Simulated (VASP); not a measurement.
# As3P13 (P1) in VASP: single point with PBE+D3(BJ)

Aim: the single point of As3P13 with PBE+D3(BJ).

Everything below comes from runs of VASP 6.6.1. Logs are shortened: lines on timing, memory, paths and dates and some standing lists are left out, and cuts for length are marked.

## (1) The cell of the first run

The typed cell holds 16 atoms: a = 6.867 Å, b = 6.906 Å, c = 7.264 Å, α = 68.65°, β = 68.85°, γ = 75.81°.

## (2) Single point, PBE+D3(BJ)

Contents of INCAR:

```
PREC = Accurate
ENCUT = 510
EDIFF = 1E-6
ISMEAR = 0
SIGMA = 0.1
LREAL = Auto
LASPH = T
NELM = 120
ALGO = Normal
ISIF = 2
LWAVE = F
LCHARG = T
GGA = PE
IVDW = 12
LELF = T
LVHAR = T
NBANDS = 69
GGA_COMPAT = F
```

Contents of KPOINTS:

```
regular mesh
0
Gamma
  4 4 4
```

Contents of POSCAR:

```
As3P13
1.0
    1.6874239713      5.1514897889      4.2149111948
    1.6878252529      5.1776343208     -4.2463580108
   -5.0970438281      5.1753710394     -0.0154195215
As P
3 13
Direct
    0.1122466147      0.0544970170      0.0677528685
    0.8743100749      0.7961608666      0.5571434708
    0.4381616421      0.9944290625      0.7960259959
    0.6141007132      0.5369568547      0.0487598685
    0.3625064419      0.3050188920      0.5421892042
    0.5758982829      0.0085215200      0.1987551520
    0.0832769763      0.5106416330      0.1957176590
    0.3323432957      0.7555706000      0.6938362544
    0.8307815173      0.2587180021      0.6989544220
    0.1311381775      0.2110157005      0.4484772874
    0.6297458586      0.7068049106      0.4430855424
    0.8766133502      0.9592907769      0.9508973146
    0.3813538732      0.4572711911      0.9435021300
    0.6565980347      0.2444299907      0.2994619563
    0.1848327107      0.7244275755      0.3020981792
    0.9160924361      0.4762454069      0.8133426950
```

Potentials or basis: VASP PAW PBE potentials, release 64 (As_d, P).

On the command line:

```
cat potpaw_PBE.64/As_d/POTCAR potpaw_PBE.64/P/POTCAR > POTCAR
mpirun -np 1 vasp_std > vasp.out
```

OUTCAR:

```text
PREC = Accurate
   ENCUT = 510
   EDIFF = 1E-6
   ISMEAR = 0
   LREAL = Auto
   LASPH = T
   NELM = 120
   ISIF = 2
   GGA = PE
   IVDW = 12
 IVDW          = 12

 ion  position               nearest neighbor table
   1  0.112  0.054  0.068-  15 2.36  12 2.39   3 2.46
   2  0.874  0.796  0.557-  16 2.35  15 2.35  11 2.40
   3  0.438  0.994  0.796-   5 2.35   8 2.38   1 2.46
   4  0.614  0.537  0.049-  14 2.21  16 2.22  13 2.25
   5  0.363  0.305  0.542-  14 2.22  10 2.24   3 2.35
   6  0.576  0.009  0.199-  11 2.24  12 2.24  14 2.26
[... 8 lines left out ...]
  15  0.185  0.724  0.302-   7 2.23   2 2.35   1 2.36
  16  0.916  0.476  0.813-   4 2.22   9 2.23   2 2.35

  LATTYP: Found a triclinic cell.
 ALAT       =    21.0723395244
 B/A-ratio  =     0.3258602778
 C/A-ratio  =     0.7993228155
 COS(alpha) =     0.0039934018
 COS(beta)  =     0.5051633286
 COS(gamma) =     0.8564087473

  Lattice vectors:

 A1 = (   0.0343706326, -20.6559849380,  -4.1680448573)
 A2 = (  -1.6874239713,  -5.1514897889,  -4.2149111948)
 A3 = (  10.1936863746, -10.3768866107,   8.4921082486)

Analysis of symmetry for initial positions (statically):
=====================================================================
 Subroutine PRICEL returns:
 Original cell was already a primitive cell.

 Routine SETGRP: Setting up the symmetry group for a
 triclinic supercell.

 Subroutine GETGRP returns: Found  1 space group operations
 (whereof  1 operations were pure point group operations)
 out of a pool of  2 trial point group operations.

The static configuration has the point symmetry C_1 .

Analysis of symmetry for dynamics (positions and initial velocities):
=====================================================================
 Subroutine PRICEL returns:
 Original cell was already a primitive cell.

 Routine SETGRP: Setting up the symmetry group for a
 triclinic supercell.

 Subroutine GETGRP returns: Found  1 space group operations
 (whereof  1 operations were pure point group operations)
 out of a pool of  2 trial point group operations.

The dynamic configuration has the point symmetry C_1 .

 Subroutine INISYM returns: Found  1 space group operations
 (whereof  1 operations are pure point group operations),
 and found     1 'primitive' translations

----------------------------------------------------------------------------------------

                                     Primitive cell

  volume of cell :     296.6331

  direct lattice vectors                    reciprocal lattice vectors
     1.687423971  5.151489789  4.214911195     0.073817257  0.073052867  0.118414806
     1.687825253  5.177634321 -4.246358011     0.073805529  0.072337065 -0.117958564
    -5.097043828  5.175371039 -0.015419522    -0.147314440  0.048138390  0.000141757

  length of vectors
     6.866638412  6.905664892  7.263921733     0.157504842  0.156825157  0.154980221

  position of ions in fractional coordinates (direct lattice)
     0.112246615  0.054497017  0.067752869
     0.874310075  0.796160867  0.557143471
     0.438161642  0.994429062  0.796025996
     0.614100713  0.536956855  0.048759868
     0.362506442  0.305018892  0.542189204
     0.575898283  0.008521520  0.198755152
[... 8 lines left out ...]
     0.184832711  0.724427576  0.302098179
     0.916092436  0.476245407  0.813342695

  ion indices of the primitive-cell ions
   primitive index   ion index
                 1           1
                 2           2
                 3           3
                 4           4
                 5           5
                 6           6
[... 8 lines left out ...]
                15          15
                16          16

----------------------------------------------------------------------------------------

 KPOINTS: regular mesh

Automatic generation of k-mesh.
 Grid dimensions read from file:
 generate k-points for:    4    4    4

 Generating k-lattice:

  Cartesian coordinates                     Fractional coordinates (reciprocal lattice)
     0.018454314  0.018263217  0.029603702     0.250000000  0.000000000 -0.000000000
     0.018451382  0.018084266 -0.029489641     0.000000000  0.250000000  0.000000000
    -0.036828610  0.012034598  0.000035439     0.000000000  0.000000000  0.250000000

  Length of vectors
     0.039376210  0.039206289  0.038745055

  Shift w.r.t. Gamma in fractional coordinates (k-lattice)
     0.000000000  0.000000000  0.000000000

 Subroutine IBZKPT returns following result:
 ===========================================

 Found     36 irreducible k-points:

 Following reciprocal coordinates:
            Coordinates               Weight
  0.000000  0.000000  0.000000      1.000000
  0.250000  0.000000 -0.000000      2.000000
  0.500000  0.000000 -0.000000      1.000000
  0.000000  0.250000  0.000000      2.000000
  0.250000  0.250000  0.000000      2.000000
  0.500000  0.250000 -0.000000      2.000000
[... 16 lines left out ...]
 -0.000000 -0.250000  0.250000      2.000000
  0.250000 -0.250000  0.250000      2.000000
 [... further k-points ...]
   k-points           NKPTS =     36   k-points in BZ     NKDIM =     36   number of bands    NBANDS=     69
   number of dos      NEDOS =    301   number of ions     NIONS =     16
   total plane-waves  NPLWV = 157464
   dimension x,y,z NGX =    54 NGY =   54 NGZ =   54
   dimension x,y,z NGXF=   108 NGYF=  108 NGZF=  108
   ions per type =               3  13
   NGX,Y,Z   is equivalent  to a cutoff of  13.07, 13.00, 12.36 a.u.
   NGXF,Y,Z  is equivalent  to a cutoff of  26.15, 26.00, 24.72 a.u.
 SYSTEM =  unknown system
   PREC   = accura    normal or accurate (medium, high low for compatibility)
   ISTART =      0    job   : 0-new  1-cont  2-samecut
   ICHARG =      2    charge: 1-file 2-atom 10-const
   ISPIN  =      1    spin polarized calculation?
   LNONCOLLINEAR =      F non collinear calculations
   LSORBIT =      F    spin-orbit coupling
   LASPH  =      T    aspherical Exc in radial PAW
   ENCUT  =  510.0 eV  37.48 Ry    6.12 a.u.  12.64 12.72 13.38*2*pi/ulx,y,z
   NELM   =    120;   NELMIN=  2; NELMDL= -5     # of ELM steps
   EDIFF  = 0.1E-05   stopping-criterion for ELM
   LREAL  =      T    real-space projection
   EDIFFG = 0.1E-04   stopping-criterion for IOM
   NSW    =      0    number of steps for IOM
   IBRION =     -1    ionic relax: 0-MD 1-quasi-New 2-CG
   NFREE  =      0    steps in history (QN), initial steepest desc. (CG)
   ISIF   =      2    stress and relaxation
   ISYM   =      2    0-nonsym 1-usesym 2-fastsym
   POTIM  = 0.5000    time-step for ionic-motion
   TEBEG  =    0.0;   TEEND  =   0.0 temperature during run
   PSTRESS=    0.0 pullay stress
   NELECT =     110.0000    total number of electrons
   NUPDOWN=      -1.0000    fix difference up-down
   EMIN   =  10.00;   EMAX   =-10.00  energy-range for DOS
   EFERMI =   0.00;   METHOD = LEGACY
   ISMEAR =     0;   SIGMA  =   0.10  broadening in eV -4-tet -1-fermi 0-gaus
   EFERMI_NEDOS =   21; number of points for ismear=-14 and -15
   IALGO  =     38    algorithm
   IMIX   =      4    mixing-type and parameters
     AMIX     =   0.40;   BMIX     =  1.00
     AMIX_MAG =   1.60;   BMIX_MAG =  1.00
  volume/ion in A,a.u.               =      18.54       125.11
  Fermi-wavevector in a.u.,A,eV,Ry     =   1.176159  2.222617 18.821604  1.383349
  Thomas-Fermi vector in A             =   2.312527
   LORBIT       =      0    0 simple, 1 ext, 2 COOP (PROOUT), +10 PAW based schemes
   GGA     = PE    functional components
   LHFCALC =     F    Hartree Fock is set to
   AEXX    =    0.0000 exact exchange contribution
   IVDW    =    12    specifies the selected vdW correction
   LEPSILON=     F    determine dielectric tensor
   LRPA    =     F    only Hartree local field effects (RPA)
 non-spin polarized calculation
 Gauss-broadening in eV      SIGMA  =   0.10
  energy-cutoff  :      510.00
  volume of cell :      296.63
 maximum number of plane-waves:      7781
 NGX is ok and might be reduce to    54

 number of electron     109.9999997 magnetization

 Free energy of the ion-electron system (eV)
  ---------------------------------------------------
  ext. energy  EPLUGINS =         0.00000000
  ---------------------------------------------------
  free energy    TOTEN  =       -83.11192874 eV

  energy without entropy =      -83.10777860  energy(sigma->0) =      -83.10985367

 E-fermi :   6.4474     XC(G=0): -10.3033

 val. band max:        6.4315139030   @ k =   0.5000   0.5000   0.2500
 cond. band min:       6.4873656156   @ k =   0.5000   0.5000   0.2500
 fundamental gap:      0.0558517126
 Fermi energy:         6.4473850019

 k-point     1 :       0.0000    0.0000    0.0000
  band No.  band energies     occupation
      1     -29.7908      2.00000
      2     -29.7883      2.00000
      3     -29.7836      2.00000
      4     -29.7522      2.00000
      5     -29.7393      2.00000
      6     -29.7371      2.00000
[... 59 lines left out ...]
     66       8.6114      0.00000
     67       9.6656      0.00000

 k-point     2 :       0.2500    0.0000   -0.0000
  band No.  band energies     occupation
      1     -29.7915      2.00000
      2     -29.7877      2.00000
      3     -29.7835      2.00000
      4     -29.7522      2.00000
      5     -29.7394      2.00000
      6     -29.7371      2.00000
[... 59 lines left out ...]
     66       9.0567      0.00000
     67       9.1957      0.00000

 k-point     3 :       0.5000    0.0000   -0.0000
  band No.  band energies     occupation
      1     -29.7920      2.00000
      2     -29.7872      2.00000
      3     -29.7835      2.00000
      4     -29.7522      2.00000
      5     -29.7394      2.00000
      6     -29.7371      2.00000
[... 1459 lines left out ...]
     66       9.0582      0.00000
     67       9.1536      0.00000

 k-point    24 :       0.2500   -0.2500    0.2500
  band No.  band energies     occupation
      1     -29.7908      2.00000
      2     -29.7883      2.00000
      3     -29.7836      2.00000
      4     -29.7522      2.00000
      5     -29.7393      2.00000
      6     -29.7371      2.00000
[... 59 lines left out ...]
     66       9.2225      0.00000
     67       9.2795      0.00000

 [... further k-points ...]

 [bands above 67 left out]

------------------------ aborting loop because EDIFF is reached ----------------------------------------

 Edisp (eV)   -6.36699

 E8    (eV) :    -2.4699

  FORCE on cell =-STRESS in cart. coord.  units (eV):
  Direction    XX          YY          ZZ          XY          YZ          ZX
  --------------------------------------------------------------------------------------
  -------------------------------------------------------------------------------------
  Total      -0.51867    -0.54812    -0.42784     0.18092     0.05174    -0.04969
  in kB      -2.80144    -2.96053    -2.31088     0.97720     0.27948    -0.26837
  external pressure =       -2.69 kB  Pullay stress =        0.00 kB

 VOLUME and BASIS-vectors are now :
 -----------------------------------------------------------------------------
  energy-cutoff  :      510.00
  volume of cell :      296.63
      direct lattice vectors                 reciprocal lattice vectors
     1.687423971  5.151489789  4.214911195     0.073817257  0.073052867  0.118414806
     1.687825253  5.177634321 -4.246358011     0.073805529  0.072337065 -0.117958564
    -5.097043828  5.175371039 -0.015419522    -0.147314440  0.048138390  0.000141757

 POSITION                                       TOTAL-FORCE (eV/Angst)
 -----------------------------------------------------------------------------------
     -0.06395      1.21105      0.24065        -0.011079     -0.017588      0.021273
     -0.02067     11.50965      0.29576         0.011956     -0.016143      0.043457
     -1.63959     11.52571     -2.38816         0.013985     -0.033106     -0.011396
      1.69401      6.19605      0.30752        -0.002916     -0.028826      0.043703
     -1.63704      6.25275      0.22435         0.012800     -0.033877      0.029385
     -0.02690      4.03949      2.38811        -0.003290      0.035852      0.027707
[... 8 lines left out ...]
     -0.00521      6.26646     -2.30178         0.003211     -0.047881     -0.023977
     -1.79599     11.39442      1.82640         0.000286     -0.045073     -0.027403
 -----------------------------------------------------------------------------------
    total drift:                               -0.002792      0.001003      0.000905

  FREE ENERGIE OF THE ION-ELECTRON SYSTEM (eV)
  ---------------------------------------------------
  free  energy   TOTEN  =       -89.4789161662 eV

  energy  without entropy=      -89.4747660296  energy(sigma->0) =      -89.47684110
```

It took 22 min on 1 thread of Intel Xeon Platinum 8259CL at 2.50GHz (Skylake/Cascade Lake), shared host; peak memory 0.65 GiB.

Results:

* Free energy: -89.4789 eV
* Pressure: -0.3 GPa
* Largest force: 0.067 eV/Å
* Band gap on the k mesh: 0.06 eV
* Dispersion energy per atom: -0.398 eV

Forces in eV/Å, atoms in the order of the input:
```
As  -0.011 -0.018  0.021
As   0.012 -0.016  0.043
As   0.014 -0.033 -0.011
P   -0.003 -0.029  0.044
P    0.013 -0.034  0.029
P   -0.003  0.036  0.028
P   -0.007  0.040  0.026
P    0.004  0.014  0.030
P   -0.005  0.040  0.023
P   -0.001  0.050 -0.022
P   -0.006  0.015 -0.042
P   -0.002  0.024 -0.037
P   -0.010  0.042 -0.026
P    0.002 -0.039 -0.054
P    0.003 -0.048 -0.024
P    0.000 -0.045 -0.027
```

Stress tensor (GPa, compression positive):
```
-0.28  0.10 -0.03
 0.10 -0.30  0.03
-0.03  0.03 -0.23
```

A k mesh can miss the band edges.
